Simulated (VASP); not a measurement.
Set up this calculation in VASP 6.6.1, as the native input.

- Task: single point
- Functional: LDA
- Potentials or basis: VASP PAW PBE potentials, release 64 (Br, Lu)
- Cutoff: 600 eV
- k mesh: 9 × 9 × 9
- Occupations: methfessel-paxton, width 0.0592 eV
- Spin: no spin polarisation
- Dipole correction: no
- Further INCAR settings: ALGO = Normal; EDIFF = 1e-06; NBANDS = 23

The structure of LuBr lies in POSCAR:

```
LuBr
1.0
    3.8233040000      0.0000000000      0.0000000000
    0.0000000000      3.8233040000      0.0000000000
    0.0000000000      0.0000000000      3.8233040000
Br Lu
1 1
Direct
    0.0000000000      0.0000000000      0.0000000000
    0.5000000000      0.5000000000      0.5000000000
```

These files were run (other wordings do the same):

INCAR

```
SYSTEM = LuBr
PREC = Accurate ; ENCUT = 600
EDIFF = 1E-6 ; ISMEAR = 1
SIGMA = 0.0592 ; LREAL = .FALSE.
LASPH = .TRUE. ; NELM = 120
ALGO = Normal ; ISIF = 2
LWAVE = .FALSE. ; LCHARG = .FALSE.
GGA = CA ; NBANDS = 23
GGA_COMPAT = .FALSE.
```

KPOINTS

```
regular mesh
0
G
  9 9 9
  0 0 0
```

Potentials or basis: VASP PAW PBE potentials, release 64 (Br, Lu).

Command:

```console
$ cat potpaw_PBE.64/Br/POTCAR potpaw_PBE.64/Lu/POTCAR > POTCAR
$ mpirun -np 1 vasp_std > vasp.out
```

Results of the run:

```yaml
Pressure: -8.8 GPa
Band_gap_on_the_k_mesh: zero (bands 16 and 17 overlap by 2.08 eV)
```

Caveat: the cell stands under tension; the PAW data sets were made with another functional, which shifts forces and pressure a little; spin-orbit coupling is left out, which moves the levels of the heavy elements.

It took 30 s on 1 thread of Intel(R) Xeon(R) Processor (Emerald Rapids), on a shared host, peak memory 0.2 GiB.
